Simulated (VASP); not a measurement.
# K2S (Fm-3m) in VASP: further runs

The runs below take K2S through single point, with r2SCAN.

Everything below comes from runs of VASP 6.6.1. Logs are shortened: lines on timing, memory, paths and dates and some standing lists are left out, and cuts for length are marked.

### Step 1. The cell of the first run

It takes space group Fm-3m (No. 225, cubic). The conventional cell has a = 7.263 Å, b = 7.263 Å, c = 7.263 Å, α = 90.00°, β = 90.00°, γ = 90.00°. K (site symmetry -43m) has 4 S at 3.14 Å and 6 K at 3.63 Å within 4.1 Å. Within 4.1 Å of S (site symmetry m-3m) lie 8 K at 3.14 Å.

### Step 2. Single point, r2SCAN

Input file POSCAR:

```
K2S
1.0
    0.0000000000      3.6312664021      3.6312664021
    3.6312664021      0.0000000000      3.6312664021
    3.6312664021      3.6312664021      0.0000000000
K S
2 1
Direct
    0.2500000000      0.2500000000      0.2500000000
    0.7500000000      0.7500000000      0.7500000000
    0.0000000000      0.0000000000      0.0000000000
```

Input file INCAR.step1:

```
PREC = Accurate
ENCUT = 550
ISMEAR = -1
SIGMA = 0.05
LREAL = F
LASPH = T
NELM = 120
NBANDS = 19
GGA = PE
ALGO = Normal
EDIFF = 1E-5
LWAVE = T
LCHARG = F
GGA_COMPAT = F
```

Input file INCAR.step2:

```
PREC = Accurate
ENCUT = 550
EDIFF = 1E-6
ISMEAR = -1
SIGMA = 0.05
LREAL = F
LASPH = T
NELM = 120
ALGO = Normal
ISIF = 2
LWAVE = F
LCHARG = F
METAGGA = R2SCAN
LMIXTAU = T
NBANDS = 19
ISTART = 1
GGA_COMPAT = F
```

Input file KPOINTS:

```
Automatic mesh
0
Gamma
  6 6 6
```

Potentials or basis: VASP PAW PBE potentials, release 64 (K_sv, S).

Command:

```bash
$ cat potpaw_PBE.64/K_sv/POTCAR potpaw_PBE.64/S/POTCAR > POTCAR
$ cp INCAR.step1 INCAR
$ mpirun -np 1 vasp_std > vasp.out
$ cp INCAR.step2 INCAR
$ mpirun -np 1 vasp_std > vasp.out
```

OUTCAR:

```text
PREC = Accurate
   ENCUT = 550
   EDIFF = 1E-6
   ISMEAR = -1
   LREAL = F
   LASPH = T
   NELM = 120
   ISIF = 2
   METAGGA = R2SCAN
   ISTART = 1

 ion  position               nearest neighbor table
   1  0.250  0.250  0.250-   3 3.14   3 3.14   3 3.14   3 3.14   2 3.63   2 3.63   2 3.63   2 3.63
                             2 3.63   2 3.63
   2  0.750  0.750  0.750-   3 3.14   3 3.14   3 3.14   3 3.14   1 3.63   1 3.63   1 3.63   1 3.63
                             1 3.63   1 3.63
   3  0.000  0.000  0.000-   1 3.14   2 3.14   2 3.14   2 3.14   2 3.14   1 3.14   1 3.14   1 3.14

  LATTYP: Found a face centered cubic cell.
 ALAT       =     7.2625328042

  Lattice vectors:

 A1 = (   0.0000000000,   3.6312664021,   3.6312664021)
 A2 = (   3.6312664021,   0.0000000000,   3.6312664021)
 A3 = (   3.6312664021,   3.6312664021,   0.0000000000)

Analysis of symmetry for initial positions (statically):
=====================================================================
 Subroutine PRICEL returns:
 Original cell was already a primitive cell.

 Routine SETGRP: Setting up the symmetry group for a
 face centered cubic supercell.

 Subroutine GETGRP returns: Found 48 space group operations
 (whereof 48 operations were pure point group operations)
 out of a pool of 48 trial point group operations.

The static configuration has the point symmetry O_h .

Analysis of symmetry for dynamics (positions and initial velocities):
=====================================================================
 Subroutine PRICEL returns:
 Original cell was already a primitive cell.

 Routine SETGRP: Setting up the symmetry group for a
 face centered cubic supercell.

 Subroutine GETGRP returns: Found 48 space group operations
 (whereof 48 operations were pure point group operations)
 out of a pool of 48 trial point group operations.

The dynamic configuration has the point symmetry O_h .

 Subroutine INISYM returns: Found 48 space group operations
 (whereof 48 operations are pure point group operations),
 and found     1 'primitive' translations

----------------------------------------------------------------------------------------

                                     Primitive cell

  volume of cell :      95.7645

  direct lattice vectors                    reciprocal lattice vectors
     0.000000000  3.631266402  3.631266402    -0.137693010  0.137693010  0.137693010
     3.631266402  0.000000000  3.631266402     0.137693010 -0.137693010  0.137693010
     3.631266402  3.631266402  0.000000000     0.137693010  0.137693010 -0.137693010

  length of vectors
     5.135386194  5.135386194  5.135386194     0.238491289  0.238491289  0.238491289

  position of ions in fractional coordinates (direct lattice)
     0.250000000  0.250000000  0.250000000
     0.750000000  0.750000000  0.750000000
     0.000000000  0.000000000  0.000000000

  ion indices of the primitive-cell ions
   primitive index   ion index
                 1           1
                 2           2
                 3           3

----------------------------------------------------------------------------------------

 KPOINTS: Automatic mesh

Automatic generation of k-mesh.
 Grid dimensions read from file:
 generate k-points for:    6    6    6

 Generating k-lattice:

  Cartesian coordinates                     Fractional coordinates (reciprocal lattice)
    -0.022948835  0.022948835  0.022948835     0.166666667  0.000000000  0.000000000
     0.022948835 -0.022948835  0.022948835     0.000000000  0.166666667  0.000000000
     0.022948835  0.022948835 -0.022948835     0.000000000  0.000000000  0.166666667

  Length of vectors
     0.039748548  0.039748548  0.039748548

  Shift w.r.t. Gamma in fractional coordinates (k-lattice)
     0.000000000  0.000000000  0.000000000

 Subroutine IBZKPT returns following result:
 ===========================================

 Found     16 irreducible k-points:

 Following reciprocal coordinates:
            Coordinates               Weight
  0.000000  0.000000  0.000000      1.000000
  0.166667  0.000000  0.000000      8.000000
  0.333333  0.000000  0.000000      8.000000
  0.500000  0.000000  0.000000      4.000000
  0.166667  0.166667  0.000000      6.000000
  0.333333  0.166667  0.000000     24.000000
[... 8 lines left out ...]
 -0.333333  0.333333  0.166667     24.000000
 -0.333333  0.500000  0.166667     12.000000
   k-points           NKPTS =     16   k-points in BZ     NKDIM =     16   number of bands    NBANDS=     19
   number of dos      NEDOS =    301   number of ions     NIONS =      3
   total plane-waves  NPLWV =  64000
   dimension x,y,z NGX =    40 NGY =   40 NGZ =   40
   dimension x,y,z NGXF=    80 NGYF=   80 NGZF=   80
   ions per type =               2   1
   NGX,Y,Z   is equivalent  to a cutoff of  12.95, 12.95, 12.95 a.u.
   NGXF,Y,Z  is equivalent  to a cutoff of  25.90, 25.90, 25.90 a.u.
 SYSTEM =  unknown system
   PREC   = accura    normal or accurate (medium, high low for compatibility)
   ISTART =      1    job   : 0-new  1-cont  2-samecut
   ICHARG =      0    charge: 1-file 2-atom 10-const
   ISPIN  =      1    spin polarized calculation?
   LNONCOLLINEAR =      F non collinear calculations
   LSORBIT =      F    spin-orbit coupling
   LASPH  =      T    aspherical Exc in radial PAW
   ENCUT  =  550.0 eV  40.42 Ry    6.36 a.u.   9.82  9.82  9.82*2*pi/ulx,y,z
   NELM   =    120;   NELMIN=  2; NELMDL=  0     # of ELM steps
   EDIFF  = 0.1E-05   stopping-criterion for ELM
   LREAL  =      F    real-space projection
   EDIFFG = 0.1E-04   stopping-criterion for IOM
   NSW    =      0    number of steps for IOM
   IBRION =     -1    ionic relax: 0-MD 1-quasi-New 2-CG
   NFREE  =      0    steps in history (QN), initial steepest desc. (CG)
   ISIF   =      2    stress and relaxation
   ISYM   =      2    0-nonsym 1-usesym 2-fastsym
   POTIM  = 0.5000    time-step for ionic-motion
   TEBEG  =    0.0;   TEEND  =   0.0 temperature during run
   PSTRESS=    0.0 pullay stress
   NELECT =      24.0000    total number of electrons
   NUPDOWN=      -1.0000    fix difference up-down
   EMIN   =  10.00;   EMAX   =-10.00  energy-range for DOS
   EFERMI =   0.00;   METHOD = LEGACY
   ISMEAR =    -1;   SIGMA  =   0.05  broadening in eV -4-tet -1-fermi 0-gaus
   EFERMI_NEDOS =   21; number of points for ismear=-14 and -15
   IALGO  =     38    algorithm
   IMIX   =      4    mixing-type and parameters
     AMIX     =   0.40;   BMIX     =  1.00
     AMIX_MAG =   1.60;   BMIX_MAG =  1.00
  volume/ion in A,a.u.               =      31.92       215.42
  Fermi-wavevector in a.u.,A,eV,Ry     =   1.032152  1.950485 14.494810  1.065338
  Thomas-Fermi vector in A             =   2.166336
   LORBIT       =      0    0 simple, 1 ext, 2 COOP (PROOUT), +10 PAW based schemes
   METAGGA = R2SCAN    functional components
   LHFCALC =     F    Hartree Fock is set to
   AEXX    =    0.0000 exact exchange contribution
   IVDW    =     0    specifies the selected vdW correction
   LEPSILON=     F    determine dielectric tensor
   LRPA    =     F    only Hartree local field effects (RPA)
 non-spin polarized calculation
  energy-cutoff  :      550.00
  volume of cell :       95.76
 maximum number of plane-waves:      2824
   NGX = 19   NGY = 19   NGZ = 19

 number of electron      24.0000002 magnetization

 Free energy of the ion-electron system (eV)
  ---------------------------------------------------
  ext. energy  EPLUGINS =         0.00000000
  ---------------------------------------------------
  free energy    TOTEN  =       -23.78828399 eV

  energy without entropy =      -23.78828399  energy(sigma->0) =      -23.78828399

 E-fermi :   0.7680     XC(G=0):  -7.9467

 val. band max:       -0.4051496461   @ k =   0.5000   0.5000   0.0000
 cond. band min:       2.5006006513   @ k =   0.0000   0.0000   0.0000
 fundamental gap:      2.9057502974
 Fermi energy:         0.7679798704

 k-point     1 :       0.0000    0.0000    0.0000
  band No.  band energies     occupation
      1     -30.7572      2.00000
      2     -30.6562      2.00000
      3     -13.5959      2.00000
      4     -13.5959      2.00000
      5     -13.5959      2.00000
      6     -13.3242      2.00000
[... 11 lines left out ...]
     18       7.7977      0.00000
     19       8.9797      0.00000

 k-point     2 :       0.1667    0.0000    0.0000
  band No.  band energies     occupation
      1     -30.7500      2.00000
      2     -30.6627      2.00000
      3     -13.5911      2.00000
      4     -13.5805      2.00000
      5     -13.5805      2.00000
      6     -13.3807      2.00000
[... 11 lines left out ...]
     18       7.9527      0.00000
     19       8.4906      0.00000

 k-point     3 :       0.3333    0.0000    0.0000
  band No.  band energies     occupation
      1     -30.7309      2.00000
      2     -30.6805      2.00000
      3     -13.5960      2.00000
      4     -13.5362      2.00000
      5     -13.5362      2.00000
      6     -13.4703      2.00000
[... 11 lines left out ...]
     18       8.0090      0.00000
     19       8.0090      0.00000

 k-point     4 :       0.5000    0.0000    0.0000
  band No.  band energies     occupation
      1     -30.7054      2.00000
      2     -30.7052      2.00000
      3     -13.6152      2.00000
      4     -13.4947      2.00000
      5     -13.4775      2.00000
      6     -13.4775      2.00000
[... 11 lines left out ...]
     18       7.9276      0.00000
     19       8.1360      0.00000

 k-point     5 :       0.1667    0.1667    0.0000
  band No.  band energies     occupation
      1     -30.7483      2.00000
      2     -30.6642      2.00000
      3     -13.6153      2.00000
      4     -13.6153      2.00000
      5     -13.5103      2.00000
      6     -13.4720      2.00000
[... 11 lines left out ...]
     18       7.7235      0.00000
     19       7.7984      0.00000

 k-point     6 :       0.3333    0.1667    0.0000
  band No.  band energies     occupation
      1     -30.7347      2.00000
      2     -30.6765      2.00000
      3     -13.6435      2.00000
      4     -13.6128      2.00000
      5     -13.5802      2.00000
      6     -13.4307      2.00000
[... 11 lines left out ...]
     18       7.7171      0.00000
     19       8.5530      0.00000

 k-point     7 :       0.5000    0.1667    0.0000
  band No.  band energies     occupation
      1     -30.7135      2.00000
      2     -30.6968      2.00000
      3     -13.7080      2.00000
      4     -13.5886      2.00000
      5     -13.5702      2.00000
      6     -13.3990      2.00000
[... 11 lines left out ...]
     18       7.6528      0.00000
     19       8.5664      0.00000

 k-point     8 :      -0.3333    0.1667    0.0000
  band No.  band energies     occupation
      1     -30.7198      2.00000
      2     -30.6907      2.00000
      3     -13.7024      2.00000
      4     -13.5608      2.00000
      5     -13.4968      2.00000
      6     -13.4684      2.00000
[... 80 lines left out ...]
 k-point    12 :      -0.3333    0.3333    0.0000
  band No.  band energies     occupation
      1     -30.7049      2.00000
      2     -30.7048      2.00000
      3     -13.8039      2.00000
      4     -13.6234      2.00000
      5     -13.5869      2.00000
      6     -13.3787      2.00000
[... 11 lines left out ...]
     18       7.8683      0.00000
     19       8.5244      0.00000

 k-point    13 :       0.5000    0.5000    0.0000
  band No.  band energies     occupation
      1     -30.7214      2.00000
      2     -30.6879      2.00000
      3     -13.8644      2.00000
      4     -13.6720      2.00000
      5     -13.6720      2.00000
      6     -13.2801      2.00000
[... 11 lines left out ...]
     18       7.9209      0.00000
     19       8.4113      0.00000

 k-point    14 :       0.5000    0.3333    0.1667
  band No.  band energies     occupation
      1     -30.7219      2.00000
      2     -30.6883      2.00000
      3     -13.7475      2.00000
      4     -13.6522      2.00000
      5     -13.5611      2.00000
      6     -13.3994      2.00000
[... 11 lines left out ...]
     18       7.9696      0.00000
     19       8.3702      0.00000

 k-point    15 :      -0.3333    0.3333    0.1667
  band No.  band energies     occupation
      1     -30.7049      2.00000
      2     -30.7048      2.00000
      3     -13.7957      2.00000
      4     -13.6731      2.00000
      5     -13.4845      2.00000
      6     -13.4812      2.00000
[... 11 lines left out ...]
     18       7.6403      0.00000
     19       8.5527      0.00000

 k-point    16 :      -0.3333    0.5000    0.1667
  band No.  band energies     occupation
      1     -30.7130      2.00000
      2     -30.6963      2.00000
      3     -13.8435      2.00000
      4     -13.6949      2.00000
      5     -13.5773      2.00000
      6     -13.3815      2.00000
[... 11 lines left out ...]
     18       7.8796      0.00000
     19       8.4962      0.00000

------------------------ aborting loop because EDIFF is reached ----------------------------------------

  FORCE on cell =-STRESS in cart. coord.  units (eV):
  Direction    XX          YY          ZZ          XY          YZ          ZX
  --------------------------------------------------------------------------------------
  -------------------------------------------------------------------------------------
  Total        0.8305044      0.8305044      0.8305044     -0.0000000     -0.0000000     -0.0000000
  in kB       13.8946692     13.8946692     13.8946692     -0.0000000     -0.0000000     -0.0000000
  external PRESSURE =      13.8946692 kB  Pullay stress =       0.0000000 kB

 VOLUME and BASIS-vectors are now :
 -----------------------------------------------------------------------------
  energy-cutoff  :      550.00
  volume of cell :       95.76
      direct lattice vectors                 reciprocal lattice vectors
     0.000000000  3.631266402  3.631266402    -0.137693010  0.137693010  0.137693010
     3.631266402  0.000000000  3.631266402     0.137693010 -0.137693010  0.137693010
     3.631266402  3.631266402  0.000000000     0.137693010  0.137693010 -0.137693010

 POSITION                                       TOTAL-FORCE (eV/Angst)
 -----------------------------------------------------------------------------------
      1.81563      1.81563      1.81563         0.000000     -0.000000     -0.000000
      5.44690      5.44690      5.44690        -0.000000      0.000000     -0.000000
      0.00000      0.00000      0.00000         0.000000      0.000000      0.000000
 -----------------------------------------------------------------------------------
    total drift:                               -0.000000     -0.000000      0.000000

  FREE ENERGIE OF THE ION-ELECTRON SYSTEM (eV)
  ---------------------------------------------------
  free  energy   TOTEN  =       -23.7882839893 eV

  energy  without entropy=      -23.7882839892  energy(sigma->0) =      -23.78828399
```

Wall time 2.4 min (1 thread of Intel Xeon Platinum 8375C at 2.90GHz (Ice Lake), shared host); peak memory 0.26 GiB.

Results:

```yaml
Free_energy: -23.7883 eV
Pressure: 1.4 GPa
Band_gap_on_the_k_mesh: 2.91 eV (least direct gap 3.16 eV)
```

Levels at points of the mesh, in eV from the valence-band top:
| k point | band 9 | band 10 | band 11 | band 12 | band 13 | band 14 | band 15 | band 16 |
| --- | --- | --- | --- | --- | --- | --- | --- | --- |
| (0.00, 0.00, 0.00) | -10.10 | -0.25 | -0.25 | -0.25 | 2.91 | 5.95 | 5.95 | 8.20 |
| (0.50, 0.00, 0.00) | -9.84 | -0.63 | -0.09 | -0.09 | 5.06 | 5.90 | 6.34 | 6.34 |
| (0.50, 0.50, 0.00) | -9.78 | -0.77 | 0.00 | 0.00 | 3.72 | 6.01 | 7.27 | 7.49 |

Caveat: the PAW data sets were made with another functional, which shifts forces and pressure a little. A k mesh can miss the band edges.

(Continued in part 2 of 2.)
